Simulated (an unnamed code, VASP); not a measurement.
# KCl: VASP beside the unnamed code

```xyz
2
Lattice="0.0000 3.1448 3.1448 3.1448 0.0000 3.1448 3.1448 3.1448 0.0000" Properties=species:S:1:pos:R:3 pbc="T T T"
K     0.0000    0.0000    0.0000
Cl    3.1448    3.1448    3.1448
```

Alike in both runs: task single point; functional PBE-based screened hybrid with a share of 0.75 of exact exchange and HFSCREEN = 0.5; k mesh 4 × 4 × 4; no spin polarisation.

|  | VASP | unnamed code |
| --- | --- | --- |
| version | VASP 6.6.1 | unnamed code |
| potentials or method | VASP PAW PBE potentials, release 64 (K_sv, Cl) | plane waves |
| plane-wave cutoff (eV) | 520 | 420 |
| occupations | gaussian, width 0.01 eV | fixed |
| valence electrons in the cell | 16 | 16 |

```csv
,VASP,unnamed code,unnamed code less VASP
gap on the k mesh at the Fermi level (eV),7.27,7.29,+0.013
pressure (GPa),0.0,-0.1,-0.03
```

VASP's potentials were made for PBE, not for PBE-based screened hybrid. The unnamed code's warnings: stress exchange threshold loose, stress scf threshold loose.

The k mesh is coarse, so the values compare programs but aren't converged.

How long it took:

|  | VASP | unnamed code |
| --- | --- | --- |
| wall time | not given | 8.5 s |
| run on | 1 core | 4 threads |
| processor | AMD EPYC 7571 | Arm Neoverse N1 |
| launch command | `mpirun -np 1 vasp_std > vasp.out` | `dft run input.yaml --threads 4 --pin off --max-ram 3686MiB --backend cpu --events-out ev --progress --plain --runs-dir out` |

Each time is that of a single run on a host shared with other jobs, which can slow it. A run may also have computed things that aren't shown. The unnamed code was a development build.
